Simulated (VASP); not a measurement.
Set up this calculation in VASP 6.6.1, as the native input.

```
Task                   : single point
Functional             : PBE
Potentials or basis    : VASP PAW PBE potentials, release 64 (Hf_pv, C)
Cutoff                 : 600 eV
k mesh                 : 12 × 12 × 12
Occupations            : gaussian, width 0.05 eV
Spin                   : no spin polarisation
Dipole correction      : no
Further INCAR settings : ALGO = Normal; EDIFF = 1e-06; NBANDS = 14
```

The structure of HfC lies in POSCAR:

```
HfC
1.0
    0.0000000000      2.5073167490      2.5073167490
    2.5073167490      0.0000000000      2.5073167490
    2.5073167490      2.5073167490      0.0000000000
Hf C
1 1
Direct
    0.0000000000      0.0000000000      0.0000000000
    0.2500000000      0.2500000000      0.2500000000
```

The input as run:

INCAR

```
SYSTEM = HfC
PREC     = Accurate       ! precision mode
ENCUT    = 600            ! plane-wave cutoff, eV
EDIFF    = 1E-6           ! SCF threshold, eV
ISMEAR   = 0              ! smearing method
SIGMA    = 0.05           ! smearing width, eV
LREAL    = .FALSE.        ! projectors in reciprocal space
LASPH    = .TRUE.         ! aspherical terms in the spheres
NELM     = 120            ! most SCF steps
ALGO     = Normal         ! electronic algorithm
ISIF     = 2              ! what is computed and relaxed
LWAVE    = .FALSE.        ! write WAVECAR
LCHARG   = .FALSE.        ! write CHGCAR
GGA      = PE             ! functional
NBANDS   = 14             ! bands
GGA_COMPAT= .FALSE.
```

KPOINTS

```
Automatic mesh
0
G
  12 12 12
  0 0 0
```

Potentials or basis: VASP PAW PBE potentials, release 64 (Hf_pv, C).

Command:

```sh
$ cat potpaw_PBE.64/Hf_pv/POTCAR potpaw_PBE.64/C/POTCAR > POTCAR
$ mpirun -np 1 vasp_std > vasp.out
```

It gave:

The pressure is 2.4 GPa. The band gap on the k mesh is 0.27 eV.

Caveat: spin-orbit coupling is left out, which moves the levels of the heavy elements.

Run time: 26 s on 1 thread of Intel Xeon 8481C (shared host), peak memory 0.19 GiB.
